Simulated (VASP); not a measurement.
# CdTeS4 (P-6m2) in VASP: further runs, part 2 of 3

VASP 6.6.1.

## Step 3: Relaxation of cell and atoms, PBE

This run uses another cell than the first one, of 23.78 Å³/atom.

INCAR reads:

```
ALGO = Normal ; EDIFF = 1E-6
EDIFFG = -0.01 ; ENCUT = 600
GGA = PE ; IBRION = 2
ISIF = 3 ; ISMEAR = 0
LASPH = T ; LCHARG = F
LREAL = F ; LWAVE = F
NELM = 60 ; NSW = 100
PREC = Accurate ; SIGMA = 0.1
```

KPOINTS reads:

```
k-points
0
Gamma
  6 6 12
```

POSCAR reads:

```
CdTeS4
1.0
    6.9542085607      0.0000000000      0.0000000000
   -3.4771042804      6.0225212768      0.0000000000
    0.0000000000      0.0000000000      3.4062762660
Cd Te S
1 1 4
Direct
    0.0000000000      0.0000000000      0.0000000000
    0.3333333333      0.6666666667      0.0000000000
    0.6666666667      0.3333333333      0.0000000000
    0.9867004545      0.4933502273      0.5000000000
    0.5066497727      0.4933502273      0.5000000000
    0.5066497727      0.0132995455      0.5000000000
```

Potentials or basis: VASP PAW PBE potentials, release 64 (Cd, Te, S).

Run with:

```sh
cat potpaw_PBE.64/Cd/POTCAR potpaw_PBE.64/Te/POTCAR potpaw_PBE.64/S/POTCAR > POTCAR
mpirun -np 1 vasp_std > vasp.out
```

OUTCAR:

```text
EDIFF = 1E-6
   EDIFFG = -0.01
   ENCUT = 600
   GGA = PE
   IBRION = 2
   ISIF = 3
   ISMEAR = 0
   LASPH = T
   LREAL = F
   NELM = 60
   NSW = 100
   PREC = Accurate

 ion  position               nearest neighbor table
   1  0.000  0.000  0.000-
   2  0.333  0.667  0.000-   4 2.69   4 2.69   6 2.69   6 2.69   5 2.69   5 2.69
   3  0.667  0.333  0.000-   4 2.57   4 2.57   6 2.57   6 2.57   5 2.57   5 2.57
   4  0.987  0.493  0.500-   3 2.57   3 2.57   2 2.69   2 2.69
   5  0.507  0.493  0.500-   3 2.57   3 2.57   2 2.69   2 2.69
   6  0.507  0.013  0.500-   3 2.57   3 2.57   2 2.69   2 2.69

  LATTYP: Found a hexagonal cell.
 ALAT       =     6.9542085607
 C/A-ratio  =     0.4898150863

  Lattice vectors:

 A1 = (   6.9542085607,   0.0000000000,   0.0000000000)
 A2 = (  -3.4771042804,   6.0225212768,   0.0000000000)
 A3 = (   0.0000000000,   0.0000000000,   3.4062762660)

Analysis of symmetry for initial positions (statically):
=====================================================================
 Subroutine PRICEL returns:
 Original cell was already a primitive cell.

 Routine SETGRP: Setting up the symmetry group for a
 hexagonal supercell.

 Subroutine GETGRP returns: Found 12 space group operations
 (whereof 12 operations were pure point group operations)
 out of a pool of 24 trial point group operations.

The static configuration has the point symmetry D_3h.

Analysis of symmetry for dynamics (positions and initial velocities):
=====================================================================
 Subroutine PRICEL returns:
 Original cell was already a primitive cell.

 Routine SETGRP: Setting up the symmetry group for a
 hexagonal supercell.

 Subroutine GETGRP returns: Found 12 space group operations
 (whereof 12 operations were pure point group operations)
 out of a pool of 24 trial point group operations.

The dynamic configuration has the point symmetry D_3h.

 Subroutine INISYM returns: Found 12 space group operations
 (whereof 12 operations are pure point group operations),
 and found     1 'primitive' translations

----------------------------------------------------------------------------------------

                                     Primitive cell

  volume of cell :     142.6612

  direct lattice vectors                    reciprocal lattice vectors
     6.954208561  0.000000000  0.000000000     0.143797816  0.083021708  0.000000000
    -3.477104280  6.022521277  0.000000000     0.000000000  0.166043415  0.000000000
     0.000000000  0.000000000  3.406276266     0.000000000  0.000000000  0.293575718

  length of vectors
     6.954208561  6.954208561  3.406276266     0.166043415  0.166043415  0.293575718

  position of ions in fractional coordinates (direct lattice)
     0.000000000  0.000000000  0.000000000
     0.333333333  0.666666667  0.000000000
     0.666666667  0.333333333  0.000000000
     0.986700455  0.493350227  0.500000000
     0.506649773  0.493350227  0.500000000
     0.506649773  0.013299545  0.500000000

  ion indices of the primitive-cell ions
   primitive index   ion index
                 1           1
                 2           2
[... 55 lines left out ...]
  0.166667  0.000000  0.250000     12.000000
  0.333333  0.000000  0.250000     12.000000
 [... further k-points ...]
   k-points           NKPTS =     49   k-points in BZ     NKDIM =     49   number of bands    NBANDS=     25
   number of dos      NEDOS =    301   number of ions     NIONS =      6
   total plane-waves  NPLWV =  87808
   dimension x,y,z NGX =    56 NGY =   56 NGZ =   28
   dimension x,y,z NGXF=   112 NGYF=  112 NGZF=   56
   ions per type =               1   1   4
   NGX,Y,Z   is equivalent  to a cutoff of  13.39, 13.39, 13.67 a.u.
   NGXF,Y,Z  is equivalent  to a cutoff of  26.77, 26.77, 27.33 a.u.
 SYSTEM =  unknown system
   PREC   = accura    normal or accurate (medium, high low for compatibility)
   ISTART =      0    job   : 0-new  1-cont  2-samecut
   ICHARG =      2    charge: 1-file 2-atom 10-const
   ISPIN  =      1    spin polarized calculation?
   LNONCOLLINEAR =      F non collinear calculations
   LSORBIT =      F    spin-orbit coupling
   LASPH  =      T    aspherical Exc in radial PAW
   ENCUT  =  600.0 eV  44.10 Ry    6.64 a.u.  13.89 13.89  6.80*2*pi/ulx,y,z
   NELM   =     60;   NELMIN=  2; NELMDL= -5     # of ELM steps
   EDIFF  = 0.1E-05   stopping-criterion for ELM
   LREAL  =      F    real-space projection
   EDIFFG = -.1E-01   stopping-criterion for IOM
   NSW    =    100    number of steps for IOM
   IBRION =      2    ionic relax: 0-MD 1-quasi-New 2-CG
   NFREE  =      1    steps in history (QN), initial steepest desc. (CG)
   ISIF   =      3    stress and relaxation
   ISYM   =      2    0-nonsym 1-usesym 2-fastsym
   POTIM  = 0.5000    time-step for ionic-motion
   TEBEG  =    0.0;   TEEND  =   0.0 temperature during run
   PSTRESS=    0.0 pullay stress
   NELECT =      42.0000    total number of electrons
   NUPDOWN=      -1.0000    fix difference up-down
   EMIN   =  10.00;   EMAX   =-10.00  energy-range for DOS
   EFERMI =   0.00;   METHOD = LEGACY
   ISMEAR =     0;   SIGMA  =   0.10  broadening in eV -4-tet -1-fermi 0-gaus
   EFERMI_NEDOS =   21; number of points for ismear=-14 and -15
   IALGO  =     38    algorithm
   IMIX   =      4    mixing-type and parameters
     AMIX     =   0.40;   BMIX     =  1.00
     AMIX_MAG =   1.60;   BMIX_MAG =  1.00
  volume/ion in A,a.u.               =      23.78       160.45
  Fermi-wavevector in a.u.,A,eV,Ry     =   1.089070  2.058045 16.137521  1.186074
  Thomas-Fermi vector in A             =   2.225266
   LORBIT       =      0    0 simple, 1 ext, 2 COOP (PROOUT), +10 PAW based schemes
   GGA     = PE    functional components
   LHFCALC =     F    Hartree Fock is set to
   AEXX    =    0.0000 exact exchange contribution
   IVDW    =     0    specifies the selected vdW correction
   LEPSILON=     F    determine dielectric tensor
   LRPA    =     F    only Hartree local field effects (RPA)
 conjugate gradient relaxation of ions
 non-spin polarized calculation
 Gauss-broadening in eV      SIGMA  =   0.10
  energy-cutoff  :      600.00
  volume of cell :      142.66
 maximum number of plane-waves:      4794
 NGX is ok and might be reduce to    56

--------------------------------------- Ionic step        1  -------------------------------------------

 number of electron      41.9999997 magnetization

 Free energy of the ion-electron system (eV)
  ---------------------------------------------------
  ext. energy  EPLUGINS =         0.00000000
  ---------------------------------------------------
  free energy    TOTEN  =       -17.55504941 eV

  energy without entropy =      -17.53392579  energy(sigma->0) =      -17.54448760

------------------------ aborting loop because EDIFF is reached ----------------------------------------

  FORCE on cell =-STRESS in cart. coord.  units (eV):
  Direction    XX          YY          ZZ          XY          YZ          ZX
  --------------------------------------------------------------------------------------
  -------------------------------------------------------------------------------------
  Total        0.0334753      0.0334753     -0.2243210     -0.0000000      0.0000000      0.0000000
  in kB        0.3759488      0.3759488     -2.5192692     -0.0000000      0.0000000      0.0000000
  external PRESSURE =      -0.5891239 kB  Pullay stress =       0.0000000 kB
[... 107 lines left out ...]
--------------------------------------- Ionic step        4  -------------------------------------------

 number of electron      41.9999995 magnetization

 Free energy of the ion-electron system (eV)
  ---------------------------------------------------
  ext. energy  EPLUGINS =         0.00000000
  ---------------------------------------------------
  free energy    TOTEN  =       -17.55564487 eV

  energy without entropy =      -17.53504734  energy(sigma->0) =      -17.54534611

 E-fermi :   4.2119     XC(G=0):  -9.4728

 val. band max:        4.2044292914   @ k =   0.3333   0.1667   0.4167
 cond. band min:       4.2280866904   @ k =   0.3333   0.1667   0.5000
 fundamental gap:      0.0236573990
 Fermi energy:         4.2119453816

 k-point     1 :       0.0000    0.0000    0.0000
  band No.  band energies     occupation
      1     -11.6126      2.00000
      2      -9.3277      2.00000
      3      -8.7510      2.00000
      4      -8.7510      2.00000
      5      -4.2569      2.00000
      6      -3.6334      2.00000
[... 661 lines left out ...]
     24       6.3324      0.00000
     25       7.0789      0.00000

 [... further k-points ...]

------------------------ aborting loop because EDIFF is reached ----------------------------------------

  FORCE on cell =-STRESS in cart. coord.  units (eV):
  Direction    XX          YY          ZZ          XY          YZ          ZX
  --------------------------------------------------------------------------------------
  -------------------------------------------------------------------------------------
  Total        0.0182492      0.0182492      0.0207191     -0.0000000      0.0000000      0.0000000
  in kB        0.2049525      0.2049525      0.2326922     -0.0000000      0.0000000      0.0000000
  external PRESSURE =       0.2141991 kB  Pullay stress =       0.0000000 kB
[... 21 lines left out ...]
  FREE ENERGIE OF THE ION-ELECTRON SYSTEM (eV)
  ---------------------------------------------------
  free  energy   TOTEN  =       -17.5556448744 eV

  energy  without entropy=      -17.5350473365  energy(sigma->0) =      -17.54534611

 reached required accuracy - stopping structural energy minimisation
```

Run time: 3.6 min. Hardware: 1 thread of Intel Xeon 6975P-C (Granite Rapids), shared host; peak memory 0.44 GiB.

What came out:

```
Free energy               : -17.5556 eV
Energy gained by relaxing : 0.1 meV/atom
Ionic steps               : 4
Pressure after relaxing   : 0.0 GPa
Band gap on the k mesh    : zero (bands 21 and 22 overlap by 1.69 eV)
```

Forces in eV/Å, atoms in the order of the input:
```
Cd   0.000  0.000  0.000
Te   0.000  0.000  0.000
S    0.000  0.000  0.000
S    0.002  0.001  0.000
S   -0.002  0.001  0.000
S    0.000 -0.003  0.000
```

The path:
```
step  energy change (eV)  largest force (eV/Å)  pressure (GPa)  volume (Å³)
   1              0.0000                0.0380           -0.06       142.66
   2             -0.0004                0.0196            0.05       142.48
   3             -0.0005                0.0108            0.10       142.40
   4             -0.0006                0.0027            0.02       142.66
```

Final structure:
```cif
data_structure
_symmetry_space_group_name_H-M 'P 1'
_symmetry_Int_Tables_number 1
_cell_length_a 6.9637
_cell_length_b 6.9637
_cell_length_c 3.3969
_cell_angle_alpha 90.000
_cell_angle_beta 90.000
_cell_angle_gamma 120.000
_cell_volume 142.66
loop_
_atom_site_label
_atom_site_type_symbol
_atom_site_fract_x
_atom_site_fract_y
_atom_site_fract_z
_atom_site_occupancy
Cd1 Cd 0.00000 0.00000 0.00000 1
Te1 Te 0.33333 0.66667 0.00000 1
S1 S 0.66667 0.33333 0.00000 1
S2 S 0.98735 0.49368 0.50000 1
S3 S 0.50632 0.49368 0.50000 1
S4 S 0.50632 0.01265 0.50000 1
```

Caveat: spin-orbit coupling is left out, which moves the levels of the heavy elements.

[end of part 2 of 3]

The gap in the log of VASP goes by the Fermi energy; the results here count the filled bands.